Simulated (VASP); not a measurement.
Runs of VASP 6.6.1 on Hf. The structure is that of space group Im-3m (No. 229), or close to it. The cells are those of the table. This isn't the form of Hf at room conditions, which is hcp.

| task | cell | k mesh | gap on the mesh (eV) | pressure (GPa) |
| --- | --- | --- | --- | --- |
| single point | a = 3.023 Å, angles 109.5°, 1 atom | 18 × 18 × 18 | none | (a) |
| single point | a = 2.927 Å, angles 109.5°, 1 atom | 18 × 18 × 18 | none | 11.8 |
| relaxation of cell and atoms | relaxed to 50 GPa from a = 2.751 Å, angles 109.5°, 1 atom | 18 × 18 × 18 | none | 50.0 |
| relaxation of cell and atoms | relaxed to 50 GPa from a = 3.126 Å, angles 109.5°, 1 atom | 8 × 8 × 8 | none | 50.0 |
| relaxation of cell and atoms | relaxed to 75 GPa from a = 2.666 Å, angles 109.5°, 1 atom | 18 × 18 × 18 | none | 75.0 |
| single point | a = 2.822 Å, angles 109.5°, 1 atom | 18 × 18 × 18 | none | 29.8 |
| single point | a = 2.742 Å, angles 109.5°, 1 atom | 18 × 18 × 18 | none | (b) |
| single point | a = 2.666 Å, angles 109.5°, 1 atom | 18 × 18 × 18 | none | 74.6 |

Alike in all rows: level PBEsol; potentials or basis VASP PAW PBE potentials, release 64 (Hf_pv); no spin polarisation; cutoff (eV) 500; smearing gaussian 0.1 eV.

**Question.** Estimate the missing entries.

**Answer.** (a) -0.2; (b) 49.8.

Caveats: the PAW data sets were made with another functional, which shifts forces and pressure a little; spin-orbit coupling is left out, which moves the levels of the heavy elements; the cell stands under pressure (at least some runs); the cell is relaxed towards a set pressure, so the run minimises the enthalpy, not the energy (at least some runs).

A k mesh can miss the band edges, and the runs leave out spin-orbit coupling on Hf.

A gap of «none» marks levels without a gap at the run's occupations.

Wall-clock times: PBEsol single point (5 runs), 11 to 33 s each; PBEsol cell relaxation (3 runs), 34 to 54 s each. They ran on one MPI rank of various AMD EPYC and Intel Xeon processors. Launch command: `mpirun -np 1 vasp_std > vasp.out`. Each time covers all that its run computed. The hosts were shared, so the times are rough.
